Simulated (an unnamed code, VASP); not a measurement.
## Ga2P3: VASP beside the unnamed code

```
Ga P
1.0
     3.04552    1.75833    5.55961
    -3.04552    1.75833    5.55961
     0.00000   -3.51667    5.55961
Ga P
4 6
Direct
  0.83981 0.83981 0.83981
  0.66019 0.66019 0.66019
  0.33981 0.33981 0.33981
  0.16019 0.16019 0.16019
  0.25000 0.92777 0.57223
  0.57223 0.25000 0.92777
  0.92777 0.57223 0.25000
  0.07223 0.42777 0.75000
  0.42777 0.75000 0.07223
  0.75000 0.07223 0.42777
```

Change from the starting cell: species swapped into the Ag2Br3 type (R-3c, No. 167).

Alike in both runs: task relaxation of cell and atoms; functional PBE; k mesh 3 × 3 × 3; occupations gaussian, width 0.1 eV; no spin polarisation.

```csv
,VASP,unnamed code
version,VASP 6.6.1,unnamed code
potentials or method,"VASP PAW PBE potentials, release 64 (Ga_d, P), cutoff 600 eV","scalar-relativistic, plane waves, PAW"
valence electrons in the cell,82,82
```

|  | VASP | unnamed code | unnamed code less VASP |
| --- | --- | --- | --- |
| gap on the k mesh at the Fermi level, each at its own relaxed structure (eV) | none | none | - |
| relaxed volume (Å³/atom) | 20.77 | 20.63 | -0.139 |
| relaxed cell length with the largest relative difference (Å) | 7.538 | 7.518 | -0.0201 |

A gap of «none» marks a metal or a gap that the smearing closes.

The k mesh is coarse, so the values compare programs but aren't converged. Noted on VASP's run: the volume moved by over 15 %.

How long it took:

- unnamed code: 151 s of wall time on 1 thread of an AMD EPYC (Zen 3), started by `dft run input.yaml --threads 1 --pin off --max-ram 2560MiB --backend cpu --events-out ev --progress --plain --runs-dir out`.

Each run was timed once on a shared host, so it is rough. The unnamed code's time covers its whole relaxation, of 15 steps. The unnamed code was a development build. These times show the scale of the cost.
